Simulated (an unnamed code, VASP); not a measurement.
# One calculation of K3MoS, two programs

```
K Mo S
1.0
     5.76561    0.00000    0.00000
     0.00000    5.76561    0.00000
     0.00000    0.00000    5.76561
K Mo S
3 1 1
Direct
  0.00000 0.50000 0.00000
  0.00000 0.00000 0.50000
  0.50000 0.00000 0.00000
  0.00000 0.00000 0.00000
  0.50000 0.50000 0.50000
```

Change from the starting cell: species swapped into the BaPbO3 type (Pm-3m, No. 221).

Alike in both runs: task relaxation of cell and atoms; functional PBE; k mesh 8 × 8 × 8; occupations gaussian, width 0.1 eV; no spin polarisation.

|  | VASP | unnamed code |
| --- | --- | --- |
| version | VASP 6.6.1 | unnamed code |
| potentials or method | VASP PAW PBE potentials, release 64 (K_sv, Mo_sv, S), cutoff 600 eV | scalar-relativistic, plane waves, PAW |
| valence electrons in the cell | 47 | 47 |

```csv
,VASP,unnamed code,unnamed code less VASP
"gap on the k mesh at the Fermi level, each at its own relaxed structure (eV)",none,none,-
relaxed volume (Å³/atom),39.25,38.33,-0.914
relaxed length of the cell vector where the two differ most (Å),5.811,5.766,-0.0455
```

A gap of «none» marks a metal or a gap that the smearing closes.

Time and hardware:

|  | VASP | unnamed code |
| --- | --- | --- |
| wall time | not given | 24 s |
| run on | 1 core | 1 thread |
| processor | Intel Xeon 8259CL | Arm Neoverse V2 |
| launch command | `mpirun -np 1 vasp_std > vasp.out` | `dft run input.yaml --threads 1 --pin off --max-ram 2048MiB --backend cpu --events-out ev --progress --plain --runs-dir out` |

Each run was timed once on a host shared with other jobs, which can slow it. The unnamed code's time covers its whole relaxation, of 2 steps. The unnamed code was a development build.
